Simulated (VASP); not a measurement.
# LaFeSiO (P4/nmm) in VASP: a series of runs

Runs on LaFeSiO. Level: PBE. Tasks: single point.

All numbers are computed with VASP 6.6.1; they aren't measurements. Logs are shortened: lines on timing, memory, paths and dates and some standing lists are left out, and cuts for length are marked.

## (1) The cell of the first run

Symmetry: P4/nmm, No. 129, tetragonal system. Conventional cell: a = 4.085 Å, b = 4.085 Å, c = 7.943 Å, α = 90.00°, β = 90.00°, γ = 90.00°. La (site symmetry 4mm) has 4 O at 2.37 Å within 3.1 Å. Within 2.9 Å of Fe (site symmetry -4m2) lie 4 Si at 2.22 Å and 4 Fe at 2.89 Å. Si (site symmetry 4mm) has 4 Fe at 2.22 Å within 2.9 Å. Within 3.1 Å of O (site symmetry -4m2) lie 4 La at 2.37 Å and 4 O at 2.89 Å.

## (2) Single point, PBE (16.56 Å³/atom)

Input file INCAR:

```
PREC = Accurate
ENCUT = 520
EDIFF = 1E-6
ISMEAR = 0
SIGMA = 0.05
LREAL = False
LASPH = True
NELM = 80
ALGO = Normal
ISIF = 2
LWAVE = False
LCHARG = False
GGA = PE
NBANDS = 39
```

Input file KPOINTS:

```
Automatic mesh
0
Gamma
  8 8 4
```

Input file POSCAR:

```
LaFeSiO
1.0
    4.0845274408      0.0000000000      0.0000000000
    0.0000000000      4.0845274408      0.0000000000
    0.0000000000      0.0000000000      7.9428427192
La Fe Si O
2 2 2 2
Direct
    0.5000000000      0.0000000000      0.1521707376
    0.0000000000      0.5000000000      0.8478292624
    0.0000000000      0.0000000000      0.5000000000
    0.5000000000      0.5000000000      0.5000000000
    0.5000000000      0.0000000000      0.6106068244
    0.0000000000      0.5000000000      0.3893931756
    0.0000000000      0.0000000000      0.0000000000
    0.5000000000      0.5000000000      0.0000000000
```

Potentials or basis: VASP PAW PBE potentials, release 64 (La, Fe, Si, O).

On the command line:

```console
$ cat potpaw_PBE.64/La/POTCAR potpaw_PBE.64/Fe/POTCAR potpaw_PBE.64/Si/POTCAR potpaw_PBE.64/O/POTCAR > POTCAR
$ mpirun -np 1 vasp_std > vasp.out
```

OUTCAR:

```text
PREC = Accurate
   ENCUT = 520
   EDIFF = 1E-6
   ISMEAR = 0
   LREAL = False
   LASPH = True
   NELM = 80
   ISIF = 2
   GGA = PE

 ion  position               nearest neighbor table
   1  0.500  0.000  0.152-   7 2.37   8 2.37   8 2.37   7 2.37
   2  0.000  0.500  0.848-   7 2.37   8 2.37   7 2.37   8 2.37
   3  0.000  0.000  0.500-   5 2.22   6 2.22   6 2.22   5 2.22   4 2.89   4 2.89   4 2.89   4 2.89

   4  0.500  0.500  0.500-   5 2.22   6 2.22   5 2.22   6 2.22   3 2.89   3 2.89   3 2.89   3 2.89

   5  0.500  0.000  0.611-   3 2.22   4 2.22   4 2.22   3 2.22
   6  0.000  0.500  0.389-   3 2.22   4 2.22   3 2.22   4 2.22
   7  0.000  0.000  0.000-   1 2.37   2 2.37   2 2.37   1 2.37
   8  0.500  0.500  0.000-   1 2.37   2 2.37   1 2.37   2 2.37

  LATTYP: Found a simple tetragonal cell.
 ALAT       =     4.0845274408
 C/A-ratio  =     1.9446172989

  Lattice vectors:

 A1 = (   4.0845274408,   0.0000000000,   0.0000000000)
 A2 = (   0.0000000000,   4.0845274408,   0.0000000000)
 A3 = (   0.0000000000,   0.0000000000,   7.9428427192)

Analysis of symmetry for initial positions (statically):
=====================================================================
 Subroutine PRICEL returns:
 Original cell was already a primitive cell.

 Routine SETGRP: Setting up the symmetry group for a
 simple tetragonal supercell.

 Subroutine GETGRP returns: Found 16 space group operations
 (whereof  8 operations were pure point group operations)
 out of a pool of 16 trial point group operations.

The static configuration has the point symmetry D_2d.
 The point group associated with its full space group is D_4h.

Analysis of symmetry for dynamics (positions and initial velocities):
=====================================================================
 Subroutine PRICEL returns:
 Original cell was already a primitive cell.

 Routine SETGRP: Setting up the symmetry group for a
 simple tetragonal supercell.

 Subroutine GETGRP returns: Found 16 space group operations
 (whereof  8 operations were pure point group operations)
 out of a pool of 16 trial point group operations.

The dynamic configuration has the point symmetry D_2d.
 The point group associated with its full space group is D_4h.

 Subroutine INISYM returns: Found 16 space group operations
 (whereof  8 operations are pure point group operations),
 and found     1 'primitive' translations

[... 108 lines left out ...]
   EDIFFG = 0.1E-04   stopping-criterion for IOM
   NSW    =      0    number of steps for IOM
   IBRION =     -1    ionic relax: 0-MD 1-quasi-New 2-CG
   NFREE  =      0    steps in history (QN), initial steepest desc. (CG)
   ISIF   =      2    stress and relaxation
   ISYM   =      2    0-nonsym 1-usesym 2-fastsym
   POTIM  = 0.5000    time-step for ionic-motion
   TEBEG  =    0.0;   TEEND  =   0.0 temperature during run
   PSTRESS=    0.0 pullay stress
   NELECT =      58.0000    total number of electrons
   NUPDOWN=      -1.0000    fix difference up-down
   EMIN   =  10.00;   EMAX   =-10.00  energy-range for DOS
   EFERMI =   0.00;   METHOD = LEGACY
   ISMEAR =     0;   SIGMA  =   0.05  broadening in eV -4-tet -1-fermi 0-gaus
   EFERMI_NEDOS =   21; number of points for ismear=-14 and -15
   IALGO  =     38    algorithm
   IMIX   =      4    mixing-type and parameters
     AMIX     =   0.40;   BMIX     =  1.00
     AMIX_MAG =   1.60;   BMIX_MAG =  1.00
  volume/ion in A,a.u.               =      16.56       111.78
  Fermi-wavevector in a.u.,A,eV,Ry     =   1.242980  2.348892 21.021006  1.545000
  Thomas-Fermi vector in A             =   2.377311
   LORBIT       =      0    0 simple, 1 ext, 2 COOP (PROOUT), +10 PAW based schemes
   GGA     = PE    functional components
   LHFCALC =     F    Hartree Fock is set to
   AEXX    =    0.0000 exact exchange contribution
   IVDW    =     0    specifies the selected vdW correction
   LEPSILON=     F    determine dielectric tensor
   LRPA    =     F    only Hartree local field effects (RPA)
 non-spin polarized calculation
 Gauss-broadening in eV      SIGMA  =   0.05
  energy-cutoff  :      520.00
  volume of cell :      132.51
 maximum number of plane-waves:      3595
   NGX = 15   NGY = 15   NGZ = 29

 number of electron      57.9999992 magnetization

 Free energy of the ion-electron system (eV)
  ---------------------------------------------------
  ext. energy  EPLUGINS =         0.00000000
  ---------------------------------------------------
  free energy    TOTEN  =       -60.28532485 eV

  energy without entropy =      -60.28103711  energy(sigma->0) =      -60.28318098

 E-fermi :   7.5013     XC(G=0): -10.8009

 val. band max:        7.4693539209   @ k =   0.5000   0.2500   0.2500
 cond. band min:       7.5118360319   @ k =   0.5000   0.2500   0.5000
 fundamental gap:      0.0424821110
 Fermi energy:         7.5013346538

 k-point     1 :       0.0000    0.0000    0.0000
  band No.  band energies     occupation
      1     -24.2726      2.00000
      2     -24.0453      2.00000
      3     -11.5684      2.00000
      4     -10.3842      2.00000
      5      -8.2084      2.00000
      6      -8.2084      2.00000
[... 997 lines left out ...]
     38      10.7219      0.00000
     39      10.8348      0.00000

 [... further k-points ...]

------------------------ aborting loop because EDIFF is reached ----------------------------------------

  FORCE on cell =-STRESS in cart. coord.  units (eV):
  Direction    XX          YY          ZZ          XY          YZ          ZX
  --------------------------------------------------------------------------------------
  -------------------------------------------------------------------------------------
  Total        3.2187713      3.2187713      3.0819008      0.0000000      0.0000000     -0.0000000
  in kB       38.9171564     38.9171564     37.2622987      0.0000000      0.0000000     -0.0000000
  external PRESSURE =      38.3655371 kB  Pullay stress =       0.0000000 kB

 VOLUME and BASIS-vectors are now :
 -----------------------------------------------------------------------------
  energy-cutoff  :      520.00
  volume of cell :      132.51
      direct lattice vectors                 reciprocal lattice vectors
     4.084527441  0.000000000  0.000000000     0.244826364  0.000000000  0.000000000
     0.000000000  4.084527441  0.000000000     0.000000000  0.244826364  0.000000000
     0.000000000  0.000000000  7.942842719     0.000000000  0.000000000  0.125899509

 POSITION                                       TOTAL-FORCE (eV/Angst)
 -----------------------------------------------------------------------------------
      2.04226      0.00000      1.20867         0.000000      0.000000     -0.011062
      0.00000      2.04226      6.73417        -0.000000      0.000000      0.011062
      0.00000      0.00000      3.97142        -0.000000      0.000000      0.000000
      2.04226      2.04226      3.97142         0.000000      0.000000      0.000000
      2.04226      0.00000      4.84995        -0.000000     -0.000000      0.009035
      0.00000      2.04226      3.09289        -0.000000      0.000000     -0.009035
      0.00000      0.00000      0.00000        -0.000000      0.000000      0.000000
      2.04226      2.04226      0.00000        -0.000000     -0.000000      0.000000
 -----------------------------------------------------------------------------------
    total drift:                                0.000000      0.000000     -0.000000

  FREE ENERGIE OF THE ION-ELECTRON SYSTEM (eV)
  ---------------------------------------------------
  free  energy   TOTEN  =       -60.2853248530 eV

  energy  without entropy=      -60.2810371068  energy(sigma->0) =      -60.28318098
```

stdout:

```text
POSCAR found type information on POSCAR LaFeSiO
 POSCAR found :  4 types and       8 ions
 scaLAPACK will be used
 LDA part: xc-table for (Slater+PW92), standard interpolation
 POSCAR, INCAR and KPOINTS ok, starting setup
 FFT: planning ... GRIDC
 FFT: planning ... GRID_SOFT
 FFT: planning ... GRID
 WAVECAR not read
 entering main loop
```

It took 12 min on 1 thread of Intel Xeon 8259CL, shared host; peak memory 0.4 GiB.

What came out:

```yaml
Free_energy: -60.2853 eV
Pressure: 3.8 GPa
Largest_force: 0.011 eV/Å
Band_gap_on_the_k_mesh: zero (bands 29 and 30 overlap by 0.33 eV)
```

Forces on the atoms (eV/Å):
```
La   0.000  0.000 -0.011
La   0.000  0.000  0.011
Fe   0.000  0.000  0.000
Fe   0.000  0.000  0.000
Si   0.000  0.000  0.009
Si   0.000  0.000 -0.009
O    0.000  0.000  0.000
O    0.000  0.000  0.000
```

Caveat: the cell stands under pressure; spin-orbit coupling is left out, which moves the levels of the heavy elements; the run has no spin polarisation. Spin polarisation is off, so any magnetic state and its effect on volume and gap are missing.

## (3) Single point, PBE (16.91 Å³/atom)

This run uses another cell than the first one, of 16.91 Å³/atom.

Input file INCAR:

```
ALGO = Normal
EDIFF = 1E-6
ENCUT = 520
GGA = PE
ISIF = 2
ISMEAR = 0
LASPH = True
LCHARG = False
LREAL = False
LWAVE = False
NBANDS = 39
NELM = 60
PREC = Accurate
SIGMA = 0.05
```

Input file KPOINTS:

```
k-points
0
Gamma
  8 8 4
```

Input file POSCAR:

```
LaFeSiO
1.0
    4.1014523582      0.0000000000      0.0000000000
    0.0000000000      4.1014523582      0.0000000000
    0.0000000000      0.0000000000      8.0415376442
La Fe Si O
2 2 2 2
Direct
    0.5000000000      0.0000000000      0.1508114442
    0.0000000000      0.5000000000      0.8491885558
    0.0000000000      0.0000000000      0.5000000000
    0.5000000000      0.5000000000      0.5000000000
    0.5000000000      0.0000000000      0.6089462972
    0.0000000000      0.5000000000      0.3910537028
    0.0000000000      0.0000000000      0.0000000000
    0.5000000000      0.5000000000      0.0000000000
```

Potentials or basis: VASP PAW PBE potentials, release 64 (La, Fe, Si, O).

On the command line:

```console
$ cat potpaw_PBE.64/La/POTCAR potpaw_PBE.64/Fe/POTCAR potpaw_PBE.64/Si/POTCAR potpaw_PBE.64/O/POTCAR > POTCAR
$ mpirun -np 1 vasp_std > vasp.out
```

It took 12 min on 1 thread of Intel Xeon 8259CL, shared host; peak memory 0.42 GiB.

Results (log left out):

* Free energy: -60.3334 eV
* Pressure: 1.8 GPa
* Largest force: 0.011 eV/Å
* Band gap on the k mesh: zero (bands 29 and 30 overlap by 0.32 eV)

Forces on the atoms (eV/Å):
```
La   0.000  0.000 -0.011
La   0.000  0.000  0.011
Fe   0.000  0.000  0.000
Fe   0.000  0.000  0.000
Si   0.000  0.000  0.008
Si   0.000  0.000 -0.008
O    0.000  0.000  0.000
O    0.000  0.000  0.000
```

Stress tensor (GPa, compression positive):
```
1.83 0.00 0.00
0.00 1.83 0.00
0.00 0.00 1.66
```

Levels at points of the mesh, in eV from the Fermi level:
```tsv
k point	band 26	band 27	band 28	band 29	band 30	band 31	band 32	band 33
(0.00, 0.00, 0.00)	-0.63	-0.47	0.12	0.12	0.46	0.79	2.20	2.38
(0.50, 0.00, 0.00)	-1.12	-1.03	-1.03	0.15	0.15	1.99	1.99	2.05
(0.50, 0.50, 0.00)	-1.12	-0.30	-0.30	-0.16	-0.16	0.04	0.04	0.77
(0.00, 0.00, 0.50)	-0.47	-0.47	0.10	0.10	0.46	1.02	1.93	2.24
(0.50, 0.00, 0.50)	-1.16	-0.97	-0.97	0.04	0.04	2.18	2.18	2.19
(0.50, 0.50, 0.50)	-1.12	-0.30	-0.30	-0.17	-0.17	0.02	0.02	0.77
```

Caveat: spin-orbit coupling is left out, which moves the levels of the heavy elements; the run has no spin polarisation.
